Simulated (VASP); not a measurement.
# NaLaMnMoO6 (F-43m) in VASP: a series of runs, part 2 of 2

VASP 6.6.1.

### Step 3. Single point, r2SCAN, collinear spin, ferromagnetic start

This run uses another cell than the first one, of 11.53 Å³/atom.

The input, POSCAR:

```
NaLaMnMoO6
1.0
    0.0000000000      3.8625900000      3.8625900000
    3.8625900000      0.0000000000      3.8625900000
    3.8625900000      3.8625900000      0.0000000000
Na La Mn Mo O
1 1 1 1 6
Direct
    0.2500000000      0.2500000000      0.2500000000
    0.7500000000      0.7500000000      0.7500000000
    0.5000000000      0.5000000000      0.5000000000
    0.0000000000      0.0000000000      0.0000000000
    0.7466200000      0.2533800000      0.2533800000
    0.2533800000      0.2533800000      0.7466200000
    0.2533800000      0.7466200000      0.2533800000
    0.7466200000      0.2533800000      0.7466200000
    0.7466200000      0.7466200000      0.2533800000
    0.2533800000      0.7466200000      0.7466200000
```

The input, INCAR.step1:

```
SYSTEM = NaLaMnMoO6
PREC = Accurate
ENCUT = 520
ISMEAR = -1
SIGMA = 0.05
LREAL = .FALSE.
LASPH = .TRUE.
NELM = 150
ISPIN = 2
MAGMOM = 0 0 4 1 0 0 0 0 0 0
LMAXMIX = 6
NBANDS = 56
GGA = PE
ALGO = Normal
EDIFF = 1E-4
LWAVE = .TRUE.
LCHARG = .FALSE.
KPAR = 2
```

The input, INCAR.step2:

```
SYSTEM = NaLaMnMoO6
PREC = Accurate
ENCUT = 520
EDIFF = 1E-6
ISMEAR = -1
SIGMA = 0.05
LREAL = .FALSE.
LASPH = .TRUE.
NELM = 150
ALGO = Normal
ISIF = 2
LWAVE = .FALSE.
LCHARG = .FALSE.
ISPIN = 2
MAGMOM = 0 0 4 1 0 0 0 0 0 0
LORBIT = 11
LMAXMIX = 6
METAGGA = R2SCAN
LMIXTAU = .TRUE.
NBANDS = 56
ISTART = 1
KPAR = 2
```

The input, KPOINTS:

```
regular mesh
0
G
  6 6 6
  0 0 0
```

Potentials or basis: VASP PAW PBE potentials, release 64 (Na_pv, La, Mn_pv, Mo_sv, O).

Run with:

```
$ cat potpaw_PBE.64/Na_pv/POTCAR potpaw_PBE.64/La/POTCAR potpaw_PBE.64/Mn_pv/POTCAR potpaw_PBE.64/Mo_sv/POTCAR potpaw_PBE.64/O/POTCAR > POTCAR
$ cp INCAR.step1 INCAR
$ mpirun -np 2 vasp_std > vasp.out
$ cp INCAR.step2 INCAR
$ mpirun -np 2 vasp_std > vasp.out
```

Wall time 9.8 min (2 MPI ranks of Intel Xeon 6975P-C (Granite Rapids), shared host); peak memory 0.47 GiB.

It converged, with:

```yaml
Free_energy: -135.1732 eV
Pressure: -2.0 GPa
Largest_force: 0.228 eV/Å
Net_moment: -1.37 μB per cell
Site_moments: Na -0.00; La +0.04; Mn -2.45; Mo +1.05; O -0.01 μB
Valence_electrons_inside_the_program's_atomic_spheres: Na 6.00; La 8.34; Mn 11.71; Mo 12.33; O 5.08
```

Forces on the atoms (eV/Å):
```
Na   0.000  0.000  0.000
La   0.000  0.000  0.000
Mn   0.000  0.000  0.000
Mo   0.000  0.000  0.000
O    0.228  0.000  0.000
O    0.000  0.000  0.228
O    0.000  0.228  0.000
O    0.000 -0.228  0.000
O    0.000  0.000 -0.228
O   -0.228  0.000  0.000
```

Levels at points of the mesh, in eV from the Fermi level:
Spin up:
| k point | band 36 | band 37 | band 38 | band 39 | band 40 | band 41 | band 42 | band 43 |
| --- | --- | --- | --- | --- | --- | --- | --- | --- |
| (0.00, 0.00, 0.00) | -2.68 | -2.68 | -2.68 | -1.48 | -1.48 | -1.48 | 0.98 | 0.98 |
| (0.50, 0.00, 0.00) | -3.42 | -3.42 | -3.10 | -0.08 | 0.03 | 0.03 | 0.61 | 0.70 |
| (0.50, 0.50, 0.00) | -3.64 | -3.64 | -2.71 | -1.40 | 0.67 | 0.67 | 0.98 | 1.00 |
Spin down:
```tsv
k point	band 39	band 40	band 41	band 42	band 43	band 44
(0.00, 0.00, 0.00)	-2.76	-2.76	-2.76	-0.38	-0.38	1.13
(0.50, 0.00, 0.00)	-2.82	-2.63	-2.63	1.06	1.14	1.14
(0.50, 0.50, 0.00)	-2.79	-2.19	-2.19	-0.37	0.39	1.03
```

Caveat: the PAW data sets were made with another functional, which shifts forces and pressure a little; spin-orbit coupling is left out, which moves the levels of the heavy elements; a cell with one magnetic atom can't hold antiferromagnetic order, which such compounds often take; semilocal functionals often make such compounds metallic where correlation or magnetic order opens a gap, which also shifts bond lengths. With open d or f shells a metallic result of r2SCAN can be an artefact of self-interaction; +U or a hybrid may open a gap.

### Step 4. Relaxation of cell and atoms, r2SCAN, collinear spin, ferromagnetic start

This run uses another cell than the first one, of 11.53 Å³/atom.

POSCAR is that of step 3.

The input, INCAR.step1:

```
PREC     = Accurate       # precision mode
ENCUT    = 600            # plane-wave cutoff, eV
ISMEAR   = -1             # smearing method
SIGMA    = 0.05           # smearing width, eV
LREAL    = F              # projectors in reciprocal space
LASPH    = T              # aspherical terms in the spheres
NELM     = 150            # most SCF steps
ISPIN    = 2              # spin polarisation
MAGMOM   = 0 0 4 1 0 0 0 0 0 0 # initial moments
LMAXMIX  = 6              # l up to which the mixer works
GGA      = PE             # functional
ALGO     = Normal         # electronic algorithm
EDIFF    = 1E-4           # SCF threshold, eV
LWAVE    = T              # write WAVECAR
LCHARG   = F              # write CHGCAR
KPAR     = 2
```

The input, INCAR.step2:

```
PREC     = Accurate       # precision mode
ENCUT    = 600            # plane-wave cutoff, eV
EDIFF    = 1E-6           # SCF threshold, eV
ISMEAR   = -1             # smearing method
SIGMA    = 0.05           # smearing width, eV
LREAL    = F              # projectors in reciprocal space
LASPH    = T              # aspherical terms in the spheres
NELM     = 150            # most SCF steps
ALGO     = Normal         # electronic algorithm
ISIF     = 3              # what is computed and relaxed
LWAVE    = F              # write WAVECAR
LCHARG   = F              # write CHGCAR
ISPIN    = 2              # spin polarisation
MAGMOM   = 0 0 4 1 0 0 0 0 0 0 # initial moments
LORBIT   = 11             # projections on sites
LMAXMIX  = 6              # l up to which the mixer works
METAGGA  = R2SCAN         # meta-GGA
LMIXTAU  = T            
IBRION   = 2              # ionic algorithm
NSW      = 60             # ionic steps
EDIFFG   = -0.01          # ionic threshold
ISTART   = 1            
KPAR     = 2
```

The input, KPOINTS:

```
Automatic mesh
0
Gamma
  5 5 5
```

Run with:

```
$ cat potpaw_PBE.64/Na_pv/POTCAR potpaw_PBE.64/La/POTCAR potpaw_PBE.64/Mn_pv/POTCAR potpaw_PBE.64/Mo_sv/POTCAR potpaw_PBE.64/O/POTCAR > POTCAR
$ cp INCAR.step1 INCAR
$ mpirun -np 2 vasp_std > vasp.out
$ cp INCAR.step2 INCAR
$ mpirun -np 2 vasp_std > vasp.out
```

Wall time 19 min (2 MPI ranks of Intel Xeon 6975P-C (Granite Rapids), shared host); peak memory 0.56 GiB.

The run converged. Its results:

```
Free energy                                           : -135.1997 eV
Relaxed volume                                        : 11.36 Å³/atom
Relaxed cell                                          : a = 5.437 Å, b = 5.437 Å, c = 5.437 Å, α = 60.00°, β = 60.00°, γ = 60.00°
Space group after relaxing (to 0.1 Å)                 : F-43m (No. 216)
Energy gained by relaxing                             : 2.3 meV/atom
Ionic steps                                           : 6
Pressure after relaxing                               : 0.1 GPa
Largest force after relaxing                          : 0.009 eV/Å
Net moment                                            : -1.22 μB per cell
Site moments                                          : Na -0.00; La +0.04; Mn -2.36; Mo +1.11; O -0.01 μB
Valence electrons inside the program's atomic spheres : Na 6.00; La 8.36; Mn 11.78; Mo 12.34; O 5.08
```

Forces in eV/Å, atoms in the order of the input:
```
Na   0.000  0.000  0.000
La   0.000  0.000  0.000
Mn   0.000  0.000  0.000
Mo   0.000  0.000  0.000
O    0.009  0.000  0.000
O    0.000  0.000  0.009
O    0.000  0.009  0.000
O    0.000 -0.009  0.000
O    0.000  0.000 -0.009
O   -0.009  0.000  0.000
```

Step by step:
| step | energy change (eV) | largest force (eV/Å) | pressure (GPa) | volume (Å³) |
| --- | --- | --- | --- | --- |
| 1 | 0.0000 | 0.3266 | -2.41 | 115.26 |
| 2 | -0.0115 | 0.1467 | 2.28 | 112.39 |
| 3 | -0.0226 | 0.0648 | 0.23 | 113.55 |
| 4 | -0.0226 | 0.0581 | 0.32 | 113.51 |
| 5 | -0.0225 | 0.0534 | -0.24 | 113.78 |
| 6 | -0.0229 | 0.0086 | 0.07 | 113.63 |

Final structure:
```
Na La Mn Mo O
1.0
     0.00000    3.84434    3.84434
     3.84434    0.00000    3.84434
     3.84434    3.84434    0.00000
Na La Mn Mo O
1 1 1 1 6
Direct
  0.25000 0.25000 0.25000
  0.75000 0.75000 0.75000
  0.50000 0.50000 0.50000
  0.00000 0.00000 0.00000
  0.74521 0.25479 0.25479
  0.25479 0.25479 0.74521
  0.25479 0.74521 0.25479
  0.74521 0.25479 0.74521
  0.74521 0.74521 0.25479
  0.25479 0.74521 0.74521
```

Levels at points of the mesh, in eV from the Fermi level:
Spin up:
```
           k point  band 36  band 37  band 38  band 39  band 40  band 41  band 42  band 43  band 44  band 45
(0.00, 0.00, 0.00)    -2.73    -2.73    -2.73    -1.61    -1.61    -1.61     0.92     0.92     1.48     1.48
```
Spin down:
```
           k point  band 38  band 39  band 40  band 41  band 42  band 43  band 44  band 45
(0.00, 0.00, 0.00)    -3.35    -2.81    -2.81    -2.81    -0.25    -0.25     1.12     1.12
```

Caveat: the PAW data sets were made with another functional, which shifts forces and pressure a little; spin-orbit coupling is left out, which moves the levels of the heavy elements; a cell with one magnetic atom can't hold antiferromagnetic order, which such compounds often take; semilocal functionals often make such compounds metallic where correlation or magnetic order opens a gap, which also shifts bond lengths. With open d or f shells a metallic result of r2SCAN can be an artefact of self-interaction; +U or a hybrid may open a gap.

### Step 5. The runs side by side

```tsv
task	level	cell	k mesh	cutoff (eV)	gap on the mesh (eV)	pressure (GPa)	moment (μB)	largest force (eV/Å)
single point	r2SCAN+D4	a = 5.426 Å, angles 60.0°, 10 atoms, atomic positions A	5 × 5 × 5	520	none	0.4	1.22	0.01
single point	r2SCAN	a = 5.463 Å, angles 60.0°, 10 atoms, atomic positions B	6 × 6 × 6	520	none	-2.0	1.37	0.23
relaxation of cell and atoms	r2SCAN	relaxed from a = 5.463 Å, angles 60.0°, 10 atoms, atomic positions B	5 × 5 × 5	600	none	0.1	1.22	0.01
```

Alike in all rows: potentials or basis VASP PAW PBE potentials, release 64 (Na_pv, La, Mn_pv, Mo_sv, O); spin collinear, ferromagnetic start; smearing fermi-dirac 0.05 eV.

Caveats: the PAW data sets were made with another functional, which shifts forces and pressure a little; spin-orbit coupling is left out, which moves the levels of the heavy elements; a cell with one magnetic atom can't hold antiferromagnetic order, which such compounds often take; semilocal functionals often make such compounds metallic where correlation or magnetic order opens a gap, which also shifts bond lengths.

Absolute energies hang on the potentials; compare differences alone.
